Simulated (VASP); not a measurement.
Write the native input for VASP 6.6.1 that does the following.

* Task: single point
* Functional: PBE
* Potentials or basis: VASP PAW PBE potentials, release 64 (Sc_sv, Al)
* Cutoff: 500 eV
* k mesh: 7 × 7 × 7
* Occupations: gaussian, width 0.025 eV
* Spin: no spin polarisation
* Dipole correction: no
* Further INCAR settings: ALGO = Normal; EDIFF = 1e-06; NBANDS = 18

The structure of ScAl3 lies in POSCAR:

```
ScAl3
1.0
    4.0878065700      0.0000000000      0.0000000000
    0.0000000000      4.0878065700      0.0000000000
    0.0000000000      0.0000000000      4.0878065700
Sc Al
1 3
Direct
    0.0000000000      0.0000000000      0.0000000000
    0.5000000000      0.5000000000      0.0000000000
    0.0000000000      0.5000000000      0.5000000000
    0.5000000000      0.0000000000      0.5000000000
```

One way to write it, as run:

INCAR

```
PREC = Accurate
ENCUT = 500
EDIFF = 1E-6
ISMEAR = 0
SIGMA = 0.025
LREAL = F
LASPH = T
NELM = 120
ALGO = Normal
ISIF = 2
LWAVE = F
LCHARG = F
GGA = PE
NBANDS = 18
GGA_COMPAT = F
```

KPOINTS

```
Automatic mesh
0
Gamma
  7 7 7
```

Potentials or basis: VASP PAW PBE potentials, release 64 (Sc_sv, Al).

Run with:

```console
$ cat potpaw_PBE.64/Sc_sv/POTCAR potpaw_PBE.64/Al/POTCAR > POTCAR
$ mpirun -np 1 vasp_std > vasp.out
```

It gave:

The pressure is 1.1 GPa. The band gap on the k mesh is zero (bands 10 and 11 overlap by 3.68 eV).

Wall time 29 s on 1 thread of Intel Xeon 8259CL, on a shared host, peak memory 0.17 GiB.
